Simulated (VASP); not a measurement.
# Sr in VASP: single point with r2SCAN

Aim: the single point of Sr with r2SCAN.

Everything below comes from runs of VASP 6.6.1. Logs are shortened: lines on timing, memory, paths and dates and some standing lists are left out, and cuts for length are marked.

### 1 The cell of the first run

The cell holds a slab with vacuum, 4 atoms: a = 4.310 Å, b = 4.310 Å, c = 24.575 Å, α = 90.00°, β = 90.00°, γ = 120.00°.

### 2 Single point, r2SCAN

The input, POSCAR:

```
Sr
1.0
    4.3100000000      0.0000000000      0.0000000000
   -2.1550000000      3.7325690000      0.0000000000
    0.0000000000      0.0000000000     24.5750000000
Sr
4
Direct
    0.3333333333      0.6666666667      0.2848423194
    0.6666666667      0.3333333333      0.4282807731
    0.3333333333      0.6666666667      0.5717192269
    0.6666666667      0.3333333333      0.7151576806
```

The input, INCAR.step1:

```
ALGO     = Normal         # electronic algorithm
DIPOL    = 0.5 0.5 0.500
EDIFF    = 1E-5           # SCF threshold, eV
EFIELD   = -0.1         
ENCUT    = 440            # plane-wave cutoff, eV
GGA      = PE             # functional
GGA_COMPAT= False        
IDIPOL   = 3            
ISMEAR   = -1             # smearing method
LASPH    = True           # aspherical terms in the spheres
LCHARG   = False          # write CHGCAR
LDIPOL   = True         
LREAL    = False          # projectors in reciprocal space
LWAVE    = True           # write WAVECAR
NBANDS   = 28             # bands
NELM     = 120            # most SCF steps
NELMDL   = -8           
PREC     = Accurate       # precision mode
SIGMA    = 0.1            # smearing width, eV
```

The input, INCAR.step2:

```
ALGO     = Normal         # electronic algorithm
DIPOL    = 0.5 0.5 0.500
EDIFF    = 1E-6           # SCF threshold, eV
EFIELD   = -0.1         
ENCUT    = 440            # plane-wave cutoff, eV
GGA_COMPAT= False        
IDIPOL   = 3            
ISIF     = 2              # what is computed and relaxed
ISMEAR   = -1             # smearing method
ISTART   = 1            
LASPH    = True           # aspherical terms in the spheres
LCHARG   = False          # write CHGCAR
LDIPOL   = True         
LMIXTAU  = True         
LREAL    = False          # projectors in reciprocal space
LWAVE    = False          # write WAVECAR
METAGGA  = R2SCAN         # meta-GGA
NBANDS   = 28             # bands
NELM     = 120            # most SCF steps
PREC     = Accurate       # precision mode
SIGMA    = 0.1            # smearing width, eV
```

The input, KPOINTS:

```
k-points
0
Gamma
  5 5 1
```

Potentials or basis: VASP PAW PBE potentials, release 64 (Sr_sv).

Command:

```console
$ cat potpaw_PBE.64/Sr_sv/POTCAR > POTCAR
$ cp INCAR.step1 INCAR
$ mpirun -np 1 vasp_std > vasp.out
$ cp INCAR.step2 INCAR
$ mpirun -np 1 vasp_std > vasp.out
```

OUTCAR:

```text
EDIFF = 1E-6
   ENCUT = 440
   ISIF = 2
   ISMEAR = -1
   ISTART = 1
   LASPH = True
   LREAL = False
   METAGGA = R2SCAN
   NELM = 120
   PREC = Accurate

 ion  position               nearest neighbor table
   1  0.333  0.667  0.285-   2 4.31   2 4.31   2 4.31
   2  0.667  0.333  0.428-   1 4.31   3 4.31   1 4.31   1 4.31   3 4.31   3 4.31
   3  0.333  0.667  0.572-   4 4.31   2 4.31   4 4.31   4 4.31   2 4.31   2 4.31
   4  0.667  0.333  0.715-   3 4.31   3 4.31   3 4.31

  LATTYP: Found a hexagonal cell.
 ALAT       =     4.3100000000
 C/A-ratio  =     5.7018561485

  Lattice vectors:

 A1 = (   4.3100000000,   0.0000000000,   0.0000000000)
 A2 = (  -2.1550000000,   3.7325690000,   0.0000000000)
 A3 = (   0.0000000000,   0.0000000000,  24.5750000000)

Analysis of symmetry for initial positions (statically):
=====================================================================
 Subroutine PRICEL returns:
 Original cell was already a primitive cell.

 Routine SETGRP: Setting up the symmetry group for a
 hexagonal supercell.

 Subroutine GETGRP returns: Found 12 space group operations
 (whereof 12 operations were pure point group operations)
 out of a pool of 24 trial point group operations.

The static configuration has the point symmetry D_3d.

Analysis of symmetry for dynamics (positions and initial velocities):
=====================================================================
 An external electric field (EFIELD) may reduce the allowed symmetry operations
 Subroutine PRICEL returns:
 Original cell was already a primitive cell.

 Routine SETGRP: Setting up the symmetry group for a
 hexagonal supercell.

 Subroutine GETGRP returns: Found  6 space group operations
 (whereof  6 operations were pure point group operations)
 out of a pool of 24 trial point group operations.

The dynamic configuration has the point symmetry C_3v.

 Subroutine INISYM returns: Found  6 space group operations
 (whereof  6 operations are pure point group operations),
 and found     1 'primitive' translations

----------------------------------------------------------------------------------------

                                     Primitive cell

  volume of cell :     395.3472

  direct lattice vectors                    reciprocal lattice vectors
     4.310000000  0.000000000  0.000000000     0.232018561  0.133955997  0.000000000
    -2.155000000  3.732569000  0.000000000     0.000000000  0.267911993  0.000000000
     0.000000000  0.000000000 24.575000000     0.000000000  0.000000000  0.040691760

  length of vectors
     4.310000000  4.309999575 24.575000000     0.267911967  0.267911993  0.040691760

  position of ions in fractional coordinates (direct lattice)
     0.333333333  0.666666667  0.284842319
     0.666666667  0.333333333  0.428280773
     0.333333333  0.666666667  0.571719227
     0.666666667  0.333333333  0.715157681

  ion indices of the primitive-cell ions
   primitive index   ion index
                 1           1
                 2           2
                 3           3
                 4           4

----------------------------------------------------------------------------------------

 KPOINTS: k-points

Automatic generation of k-mesh.
 Grid dimensions read from file:
 generate k-points for:    5    5    1

 Generating k-lattice:

  Cartesian coordinates                     Fractional coordinates (reciprocal lattice)
     0.046403712  0.026791199  0.000000000     0.200000000  0.000000000  0.000000000
     0.000000000  0.053582399  0.000000000     0.000000000  0.200000000  0.000000000
     0.000000000  0.000000000  0.040691760     0.000000000  0.000000000  1.000000000

  Length of vectors
     0.053582393  0.053582399  0.040691760

  Shift w.r.t. Gamma in fractional coordinates (k-lattice)
     0.000000000  0.000000000  0.000000000

 Subroutine IBZKPT returns following result:
 ===========================================

 Found      5 irreducible k-points:

 Following reciprocal coordinates:
            Coordinates               Weight
  0.000000  0.000000  0.000000      1.000000
  0.200000  0.000000  0.000000      6.000000
  0.400000  0.000000  0.000000      6.000000
  0.200000  0.200000  0.000000      6.000000
  0.400000  0.200000  0.000000      6.000000
   k-points           NKPTS =      5   k-points in BZ     NKDIM =      5   number of bands    NBANDS=     28
   number of dos      NEDOS =    301   number of ions     NIONS =      4
   total plane-waves  NPLWV = 151200
   dimension x,y,z NGX =    30 NGY =   30 NGZ =  168
   dimension x,y,z NGXF=    60 NGYF=   60 NGZF=  336
   ions per type =               4
   NGX,Y,Z   is equivalent  to a cutoff of  11.57, 11.57, 11.36 a.u.
   NGXF,Y,Z  is equivalent  to a cutoff of  23.14, 23.14, 22.73 a.u.
 SYSTEM =  unknown system
   PREC   = accura    normal or accurate (medium, high low for compatibility)
   ISTART =      1    job   : 0-new  1-cont  2-samecut
   ICHARG =      0    charge: 1-file 2-atom 10-const
   ISPIN  =      1    spin polarized calculation?
   LNONCOLLINEAR =      F non collinear calculations
   LSORBIT =      F    spin-orbit coupling
   LASPH  =      T    aspherical Exc in radial PAW
   ENCUT  =  440.0 eV  32.34 Ry    5.69 a.u.   7.37  7.37 42.03*2*pi/ulx,y,z
   NELM   =    120;   NELMIN=  2; NELMDL=  0     # of ELM steps
   EDIFF  = 0.1E-05   stopping-criterion for ELM
   LREAL  =      F    real-space projection
   EDIFFG = 0.1E-04   stopping-criterion for IOM
   NSW    =      0    number of steps for IOM
   IBRION =     -1    ionic relax: 0-MD 1-quasi-New 2-CG
   NFREE  =      0    steps in history (QN), initial steepest desc. (CG)
   ISIF   =      2    stress and relaxation
   ISYM   =      2    0-nonsym 1-usesym 2-fastsym
   POTIM  = 0.5000    time-step for ionic-motion
   TEBEG  =    0.0;   TEEND  =   0.0 temperature during run
   PSTRESS=    0.0 pullay stress
   NELECT =      40.0000    total number of electrons
   NUPDOWN=      -1.0000    fix difference up-down
   EMIN   =  10.00;   EMAX   =-10.00  energy-range for DOS
   EFERMI =   0.00;   METHOD = LEGACY
   ISMEAR =    -1;   SIGMA  =   0.10  broadening in eV -4-tet -1-fermi 0-gaus
   EFERMI_NEDOS =   21; number of points for ismear=-14 and -15
   IALGO  =     38    algorithm
   IMIX   =      4    mixing-type and parameters
     AMIX     =   0.40;   BMIX     =  1.00
     AMIX_MAG =   1.60;   BMIX_MAG =  1.00
  volume/ion in A,a.u.               =      98.84       666.98
  Fermi-wavevector in a.u.,A,eV,Ry     =   0.762843  1.441565  7.917635  0.581930
  Thomas-Fermi vector in A             =   1.862394
   LORBIT       =      0    0 simple, 1 ext, 2 COOP (PROOUT), +10 PAW based schemes
   METAGGA = R2SCAN    functional components
   LHFCALC =     F    Hartree Fock is set to
   AEXX    =    0.0000 exact exchange contribution
   IVDW    =     0    specifies the selected vdW correction
   LEPSILON=     F    determine dielectric tensor
   LRPA    =     F    only Hartree local field effects (RPA)
 non-spin polarized calculation
  energy-cutoff  :      440.00
  volume of cell :      395.35
 maximum number of plane-waves:      8347
 NGX is ok and might be reduce to    30

 dipolmoment           0.000000      0.000000      0.037068 electrons x Angstroem

 number of electron      40.0000002 magnetization

 dipolmoment           0.000000      0.000000     -0.144810 electrons x Angstroem

 Free energy of the ion-electron system (eV)
  ---------------------------------------------------
  ext. energy  EPLUGINS =         0.00000000
  ---------------------------------------------------
  free energy    TOTEN  =       -59.70235611 eV

  energy without entropy =      -59.53013103  energy(sigma->0) =      -59.61624357

 E-fermi :  -0.2241     XC(G=0):  -5.0156

 val. band max:       -0.3395114428   @ k =   0.4000   0.0000   0.0000
 cond. band min:      -0.2222373557   @ k =   0.0000   0.0000   0.0000
 fundamental gap:      0.1172740870
 Fermi energy:        -0.2241400352

 k-point     1 :       0.0000    0.0000    0.0000
  band No.  band energies     occupation
      1     -38.6082      2.00000
      2     -38.6003      2.00000
      3     -38.2491      2.00000
      4     -38.2425      2.00000
      5     -20.0214      2.00000
      6     -20.0106      2.00000
[... 20 lines left out ...]
     27       2.2987      0.00000
     28       2.3398      0.00000

 k-point     2 :       0.2000    0.0000    0.0000
  band No.  band energies     occupation
      1     -38.6051      2.00000
      2     -38.5973      2.00000
      3     -38.2455      2.00000
      4     -38.2400      2.00000
      5     -20.0138      2.00000
      6     -20.0030      2.00000
[... 20 lines left out ...]
     27       1.7566      0.00000
     28       2.0185      0.00000

 k-point     3 :       0.4000    0.0000    0.0000
  band No.  band energies     occupation
      1     -38.6002      2.00000
      2     -38.5923      2.00000
      3     -38.2393      2.00000
      4     -38.2363      2.00000
      5     -20.0017      2.00000
      6     -19.9908      2.00000
[... 20 lines left out ...]
     27       1.4379      0.00000
     28       1.6789      0.00000

 k-point     4 :       0.2000    0.2000    0.0000
  band No.  band energies     occupation
      1     -38.6011      2.00000
      2     -38.5933      2.00000
      3     -38.2406      2.00000
      4     -38.2370      2.00000
      5     -20.0039      2.00000
      6     -19.9930      2.00000
[... 20 lines left out ...]
     27       1.5017      0.00000
     28       1.6410      0.00000

 k-point     5 :       0.4000    0.2000    0.0000
  band No.  band energies     occupation
      1     -38.5987      2.00000
      2     -38.5908      2.00000
      3     -38.2371      2.00000
      4     -38.2355      2.00000
      5     -19.9978      2.00000
      6     -19.9869      2.00000
[... 20 lines left out ...]
     27       1.0969      0.00000
     28       1.4656      0.00000

------------------------ aborting loop because EDIFF is reached ----------------------------------------

 vacuum level on the upper side and lower side of the slab       (xc-potential included)        -0.016        -0.706

  FORCE on cell =-STRESS in cart. coord.  units (eV):
  Direction    XX          YY          ZZ          XY          YZ          ZX
  --------------------------------------------------------------------------------------
  -------------------------------------------------------------------------------------
  Total        0.2399388      0.2399387     -0.7088839      0.0000000      0.0000000     -0.0000000
  in kB        0.9723718      0.9723716     -2.8728112      0.0000000      0.0000000     -0.0000000
  external PRESSURE =      -0.3093559 kB  Pullay stress =       0.0000000 kB

 VOLUME and BASIS-vectors are now :
 -----------------------------------------------------------------------------
  energy-cutoff  :      440.00
  volume of cell :      395.35
      direct lattice vectors                 reciprocal lattice vectors
     4.310000000  0.000000000  0.000000000     0.232018561  0.133955997  0.000000000
    -2.155000000  3.732569000  0.000000000     0.000000000  0.267911993  0.000000000
     0.000000000  0.000000000 24.575000000     0.000000000  0.000000000  0.040691760

 POSITION                                       TOTAL-FORCE (eV/Angst)
 -----------------------------------------------------------------------------------
     -0.00000      2.48838      7.00000         0.000000     -0.000000      0.088730
      2.15500      1.24419     10.52500        -0.000000      0.000000     -0.090179
     -0.00000      2.48838     14.05000         0.000000     -0.000000      0.095064
      2.15500      1.24419     17.57500         0.000000      0.000000     -0.093614
 -----------------------------------------------------------------------------------
    total drift:                                0.000000     -0.000000     -0.000197

  FREE ENERGIE OF THE ION-ELECTRON SYSTEM (eV)
  ---------------------------------------------------
  free  energy   TOTEN  =       -59.7023561070 eV

  energy  without entropy=      -59.5301310287  energy(sigma->0) =      -59.61624357

 vacuum level on the upper side and lower side of the slab         2.640         1.899
```

It took 11 min on 1 thread of Intel Xeon (Emerald Rapids), shared host; peak memory 0.43 GiB.

What came out:

```
Free energy   : -59.7024 eV
Largest force : 0.095 eV/Å
```

Forces in eV/Å, atoms in the order of the input:
```
Sr   0.000  0.000  0.089
Sr   0.000  0.000 -0.090
Sr   0.000  0.000  0.095
Sr   0.000  0.000 -0.094
```

Caveat: the PAW data sets were made with another functional, which shifts forces and pressure a little.
